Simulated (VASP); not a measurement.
# Sb (Im-3m) in VASP: single point with PBE

Aim: the single point of Sb with PBE.

All numbers are computed with VASP 6.6.1; they aren't measurements. Logs are shortened: lines on timing, memory, paths and dates and some standing lists are left out, and cuts for length are marked.

## (1) The cell of the first run

Symmetry: Im-3m, No. 229, cubic system. The conventional cell has a = 3.793 Å, b = 3.793 Å, c = 3.793 Å, α = 90.00°, β = 90.00°, γ = 90.00°. Within 4.3 Å of Sb (site symmetry m-3m) lie 14 Sb at 3.28 to 3.79 Å.

This isn't the form of Sb at room conditions, which is rhombohedral.

## (2) Single point, PBE

INCAR

```
SYSTEM = Sb
  ALGO = Normal
  EDIFF = 1E-6
  ENCUT = 500
  GGA = PE
  GGA_COMPAT = .False.
  ISIF = 2
  ISMEAR = -1
  LASPH = .True.
  LCHARG = .False.
  LREAL = .False.
  LWAVE = .False.
  NBANDS = 8
  NELM = 120
  PREC = Accurate
  SIGMA = 0.1
```

KPOINTS

```
k-points
0
Gamma
  6 6 6
  0 0 0
```

POSCAR

```
Sb
1.0
   -1.8962639318      1.8962639318      1.8962639318
    1.8962639318     -1.8962639318      1.8962639318
    1.8962639318      1.8962639318     -1.8962639318
Sb
1
Direct
    0.0000000000      0.0000000000      0.0000000000
```

Potentials or basis: VASP PAW PBE potentials, release 64 (Sb).

Started as:

```bash
$ cat potpaw_PBE.64/Sb/POTCAR > POTCAR
$ mpirun -np 1 vasp_std > vasp.out
```

OUTCAR:

```text
SYSTEM = Sb
   EDIFF = 1E-6
   ENCUT = 500
   GGA = PE
   ISIF = 2
   ISMEAR = -1
   LASPH = .True.
   LREAL = .False.
   NELM = 120
   PREC = Accurate

 ion  position               nearest neighbor table
   1  0.000  0.000  0.000-

  LATTYP: Found a body centered cubic cell.
 ALAT       =     3.7925278636

  Lattice vectors:

 A1 = (  -1.8962639318,   1.8962639318,   1.8962639318)
 A2 = (   1.8962639318,  -1.8962639318,   1.8962639318)
 A3 = (   1.8962639318,   1.8962639318,  -1.8962639318)

Analysis of symmetry for initial positions (statically):
=====================================================================
 Subroutine PRICEL returns:
 Original cell was already a primitive cell.

 Routine SETGRP: Setting up the symmetry group for a
 body centered cubic supercell.

 Subroutine GETGRP returns: Found 48 space group operations
 (whereof 48 operations were pure point group operations)
 out of a pool of 48 trial point group operations.

The static configuration has the point symmetry O_h .

Analysis of symmetry for dynamics (positions and initial velocities):
=====================================================================
 Subroutine PRICEL returns:
 Original cell was already a primitive cell.

 Routine SETGRP: Setting up the symmetry group for a
 body centered cubic supercell.

 Subroutine GETGRP returns: Found 48 space group operations
 (whereof 48 operations were pure point group operations)
 out of a pool of 48 trial point group operations.

The dynamic configuration has the point symmetry O_h .

 Subroutine INISYM returns: Found 48 space group operations
 (whereof 48 operations are pure point group operations),
 and found     1 'primitive' translations

----------------------------------------------------------------------------------------

                                     Primitive cell

  volume of cell :      27.2745

  direct lattice vectors                    reciprocal lattice vectors
    -1.896263932  1.896263932  1.896263932     0.000000000  0.263676375  0.263676375
     1.896263932 -1.896263932  1.896263932     0.263676375  0.000000000  0.263676375
     1.896263932  1.896263932 -1.896263932     0.263676375  0.263676375  0.000000000

  length of vectors
     3.284425474  3.284425474  3.284425474     0.372894706  0.372894706  0.372894706

  position of ions in fractional coordinates (direct lattice)
     0.000000000  0.000000000  0.000000000

  ion indices of the primitive-cell ions
   primitive index   ion index
                 1           1

----------------------------------------------------------------------------------------

 KPOINTS: k-points

Automatic generation of k-mesh.
 Grid dimensions read from file:
 generate k-points for:    6    6    6

 Generating k-lattice:

  Cartesian coordinates                     Fractional coordinates (reciprocal lattice)
     0.000000000  0.043946063  0.043946063     0.166666667  0.000000000  0.000000000
     0.043946063  0.000000000  0.043946063     0.000000000  0.166666667  0.000000000
     0.043946063  0.043946063  0.000000000     0.000000000  0.000000000  0.166666667

  Length of vectors
     0.062149118  0.062149118  0.062149118

  Shift w.r.t. Gamma in fractional coordinates (k-lattice)
     0.000000000  0.000000000  0.000000000

 Subroutine IBZKPT returns following result:
 ===========================================

 Found     16 irreducible k-points:

 Following reciprocal coordinates:
            Coordinates               Weight
  0.000000  0.000000  0.000000      1.000000
  0.166667  0.000000  0.000000     12.000000
  0.333333  0.000000  0.000000     12.000000
  0.500000  0.000000  0.000000      6.000000
  0.166667  0.166667  0.000000     24.000000
  0.333333  0.166667 -0.000000     48.000000
[... 8 lines left out ...]
  0.500000  0.500000  0.333333     12.000000
  0.500000  0.500000  0.500000      1.000000
   k-points           NKPTS =     16   k-points in BZ     NKDIM =     16   number of bands    NBANDS=      8
   number of dos      NEDOS =    301   number of ions     NIONS =      1
   total plane-waves  NPLWV =  13824
   dimension x,y,z NGX =    24 NGY =   24 NGZ =   24
   dimension x,y,z NGXF=    48 NGYF=   48 NGZF=   48
   ions per type =               1
   NGX,Y,Z   is equivalent  to a cutoff of  12.15, 12.15, 12.15 a.u.
   NGXF,Y,Z  is equivalent  to a cutoff of  24.30, 24.30, 24.30 a.u.
 SYSTEM =  Sb
   PREC   = accura    normal or accurate (medium, high low for compatibility)
   ISTART =      0    job   : 0-new  1-cont  2-samecut
   ICHARG =      2    charge: 1-file 2-atom 10-const
   ISPIN  =      1    spin polarized calculation?
   LNONCOLLINEAR =      F non collinear calculations
   LSORBIT =      F    spin-orbit coupling
   LASPH  =      T    aspherical Exc in radial PAW
   ENCUT  =  500.0 eV  36.75 Ry    6.06 a.u.   5.99  5.99  5.99*2*pi/ulx,y,z
   NELM   =    120;   NELMIN=  2; NELMDL= -5     # of ELM steps
   EDIFF  = 0.1E-05   stopping-criterion for ELM
   LREAL  =      F    real-space projection
   EDIFFG = 0.1E-04   stopping-criterion for IOM
   NSW    =      0    number of steps for IOM
   IBRION =     -1    ionic relax: 0-MD 1-quasi-New 2-CG
   NFREE  =      0    steps in history (QN), initial steepest desc. (CG)
   ISIF   =      2    stress and relaxation
   ISYM   =      2    0-nonsym 1-usesym 2-fastsym
   POTIM  = 0.5000    time-step for ionic-motion
   TEBEG  =    0.0;   TEEND  =   0.0 temperature during run
   PSTRESS=    0.0 pullay stress
   NELECT =       5.0000    total number of electrons
   NUPDOWN=      -1.0000    fix difference up-down
   EMIN   =  10.00;   EMAX   =-10.00  energy-range for DOS
   EFERMI =   0.00;   METHOD = LEGACY
   ISMEAR =    -1;   SIGMA  =   0.10  broadening in eV -4-tet -1-fermi 0-gaus
   EFERMI_NEDOS =   21; number of points for ismear=-14 and -15
   IALGO  =     38    algorithm
   IMIX   =      4    mixing-type and parameters
     AMIX     =   0.40;   BMIX     =  1.00
     AMIX_MAG =   1.60;   BMIX_MAG =  1.00
  volume/ion in A,a.u.               =      27.27       184.06
  Fermi-wavevector in a.u.,A,eV,Ry     =   0.929992  1.757431 11.767486  0.864886
  Thomas-Fermi vector in A             =   2.056334
   LORBIT       =      0    0 simple, 1 ext, 2 COOP (PROOUT), +10 PAW based schemes
   GGA     = PE    functional components
   LHFCALC =     F    Hartree Fock is set to
   AEXX    =    0.0000 exact exchange contribution
   IVDW    =     0    specifies the selected vdW correction
   LEPSILON=     F    determine dielectric tensor
   LRPA    =     F    only Hartree local field effects (RPA)
 non-spin polarized calculation
  energy-cutoff  :      500.00
  volume of cell :       27.27
 maximum number of plane-waves:       712
   NGX = 11   NGY = 11   NGZ = 11

 number of electron       5.0000000 magnetization

 Free energy of the ion-electron system (eV)
  ---------------------------------------------------
  ext. energy  EPLUGINS =         0.00000000
  ---------------------------------------------------
  free energy    TOTEN  =        -3.87793630 eV

  energy without entropy =       -3.83705282  energy(sigma->0) =       -3.85749456

 E-fermi :   7.9134     XC(G=0): -10.1699

 val. band max:        7.8202183016   @ k =   0.5000   0.5000   0.3333
 cond. band min:       8.1702094086   @ k =   0.1667   0.1667   0.1667
 fundamental gap:      0.3499911069
 Fermi energy:         7.9134245686

 k-point     1 :       0.0000    0.0000    0.0000
  band No.  band energies     occupation
      1      -4.4534      2.00000
      2      13.6793      0.00000
      3      13.6793      0.00000
      4      13.6793      0.00000
      5      18.7894      0.00000
      6      18.7894      0.00000
      7      18.7894      0.00000
      8      20.0675      0.00000

 k-point     2 :       0.1667    0.0000    0.0000
  band No.  band energies     occupation
      1      -3.8812      2.00000
      2      10.3486      0.00000
      3      12.2860      0.00000
      4      13.2318      0.00000
      5      16.7430      0.00000
      6      17.0089      0.00000
      7      19.2526      0.00000
      8      20.0372      0.00000

 k-point     3 :       0.3333    0.0000    0.0000
  band No.  band energies     occupation
      1      -2.2267      2.00000
      2       5.6228      2.00000
      3      10.5874      0.00000
      4      12.3731      0.00000
      5      15.1634      0.00000
      6      15.6494      0.00000
      7      20.2437      0.00000
      8      21.3045      0.00000

 k-point     4 :       0.5000    0.0000    0.0000
  band No.  band energies     occupation
      1      -0.4953      2.00000
      2       2.7794      2.00000
      3       9.9487      0.00000
      4      11.9835      0.00000
      5      14.6599      0.00000
      6      15.1949      0.00000
      7      21.9474      0.00000
      8      23.3095      0.00000

 k-point     5 :       0.1667    0.1667    0.0000
  band No.  band energies     occupation
      1      -2.7617      2.00000
      2       7.5298      1.95775
      3       9.6112      0.00000
      4      11.9081      0.00000
      5      16.5034      0.00000
      6      17.3080      0.00000
      7      19.6896      0.00000
      8      20.7777      0.00000
[... 89 lines left out ...]
 k-point    14 :      -0.3333    0.3333    0.3333
  band No.  band energies     occupation
      1      -0.1131      2.00000
      2       6.8892      1.99993
      3       7.5459      1.95057
      4       7.5459      1.95057
      5      12.2900      0.00000
      6      16.5462      0.00000
      7      21.9051      0.00000
      8      22.1603      0.00000

 k-point    15 :       0.5000    0.5000    0.3333
  band No.  band energies     occupation
      1       1.4056      2.00000
      2       4.9435      2.00000
      3       6.9332      1.99989
      4       7.8202      1.43499
      5      12.6767      0.00000
      6      13.6740      0.00000
      7      21.5802      0.00000
      8      22.5632      0.00000

 k-point    16 :       0.5000    0.5000    0.5000
  band No.  band energies     occupation
      1       2.6428      2.00000
      2       6.3218      2.00000
      3       6.3218      2.00000
      4       6.3218      2.00000
      5      11.2835      0.00000
      6      11.2835      0.00000
      7      25.7556      0.00000
      8      25.7558      0.00000

------------------------ aborting loop because EDIFF is reached ----------------------------------------

  FORCE on cell =-STRESS in cart. coord.  units (eV):
  Direction    XX          YY          ZZ          XY          YZ          ZX
  --------------------------------------------------------------------------------------
  -------------------------------------------------------------------------------------
  Total        0.1848305      0.1848305      0.1848305     -0.0000000      0.0000000     -0.0000000
  in kB       10.8574511     10.8574511     10.8574511     -0.0000000      0.0000000     -0.0000000
  external PRESSURE =      10.8574511 kB  Pullay stress =       0.0000000 kB

 VOLUME and BASIS-vectors are now :
 -----------------------------------------------------------------------------
  energy-cutoff  :      500.00
  volume of cell :       27.27
      direct lattice vectors                 reciprocal lattice vectors
    -1.896263932  1.896263932  1.896263932     0.000000000  0.263676375  0.263676375
     1.896263932 -1.896263932  1.896263932     0.263676375  0.000000000  0.263676375
     1.896263932  1.896263932 -1.896263932     0.263676375  0.263676375  0.000000000

 POSITION                                       TOTAL-FORCE (eV/Angst)
 -----------------------------------------------------------------------------------
      0.00000      0.00000      0.00000        -0.000000     -0.000000     -0.000000
 -----------------------------------------------------------------------------------
    total drift:                                0.000000     -0.000000      0.000000

  FREE ENERGIE OF THE ION-ELECTRON SYSTEM (eV)
  ---------------------------------------------------
  free  energy   TOTEN  =        -3.8779362989 eV

  energy  without entropy=       -3.8370528209  energy(sigma->0) =       -3.85749456
```

It used 3.1 s of CPU time on 1 thread of Intel Xeon 8481C (shared host).

What came out:

* Free energy: -3.8779 eV
* Pressure: 1.1 GPa
* Band gap on the k mesh: zero (an odd number of electrons rules out a gap without spin polarisation)

Caveat: the k points lie up to 0.39 Å⁻¹ apart, too coarse for converged energies and pressures of a metal; spin-orbit coupling is left out, which moves the levels of the heavy elements; an odd number of electrons without spin polarisation forces a metal; a magnetic or distorted state may lie lower.

The gap in the log of VASP goes by the Fermi energy; the results here count the filled bands.